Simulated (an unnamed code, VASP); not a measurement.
# ZnO in VASP and in the unnamed code

```
CELL_PARAMETERS angstrom
-4.87396 2.81398 5.20571
4.87396 -2.81398 5.20571
1.62465 2.81398 -5.20571
ATOMIC_POSITIONS crystal
Zn 0.58333 0.41667 0.50000
Zn 0.08333 0.91667 0.50000
Zn 0.08333 0.41667 0.00000
Zn 0.58333 0.91667 0.00000
Zn 0.16667 0.33333 0.50000
Zn 0.66667 0.83333 0.50000
Zn 0.66667 0.33333 0.00000
Zn 0.16667 0.83333 0.00000
O 0.35617 0.52284 0.50000
O 0.85617 0.02284 0.50000
O 0.85617 0.52284 0.00000
O 0.35617 0.02284 0.00000
O 0.77284 0.60617 0.50000
O 0.27284 0.10617 0.50000
O 0.27284 0.60617 0.00000
O 0.77284 0.10617 0.00000
```

Alike in both runs: task electric field gradients; functional PBEsol; k mesh 7 × 7 × 7; no spin polarisation.

|  | VASP | unnamed code |
| --- | --- | --- |
| version | VASP 6.6.1 | unnamed code |
| potentials or method | VASP PAW PBE potentials, release 64 (Zn, O) | plane-wave PAW, scalar-relativistic |
| plane-wave cutoff (eV) | 520 | 420 |
| occupations | gaussian, width 0.01 eV | fixed |
| valence electrons in the cell | 144 | 144 |

The unnamed code gave:

| Quantity | Value |
| --- | --- |
| gap on the k mesh at the Fermi level (eV) | 0.70 |
| rms of the force components (eV/Å) | 0.036 |
| size of Vzz on the site where it differs most (V/Å²) | 1.9 |

**Question.** Which values does VASP return?

**Answer.** gap on the k mesh at the Fermi level (eV): 0.69; rms of the force components (eV/Å): 0.037; size of Vzz on the site where it differs most (V/Å²): 1.9.

VASP's potentials were made for PBE, not for PBEsol, and the unnamed code warns of the same on its side. Atom by atom the forces differ by 0.001 eV/Å (rms over components).

Run times:

|  | VASP | unnamed code |
| --- | --- | --- |
| wall time | not given | 6.4 min |
| run on | 1 MPI rank | 4 threads |
| processor | AMD EPYC 7R13 (Zen 3) | Arm Neoverse V1 |
| GPUs | 1 NVIDIA H100 GPU | none |
| launch command | `mpirun -np 1 vasp_std > vasp.out` | `dft run input.yaml --threads 4 --pin off --max-ram 14336MiB --backend cpu --events-out ev --progress --plain --runs-dir out` |

Each run was timed once on a shared host, so it is rough. A time includes anything else that the run computed. The unnamed code was a development build. These times show the scale of the cost.
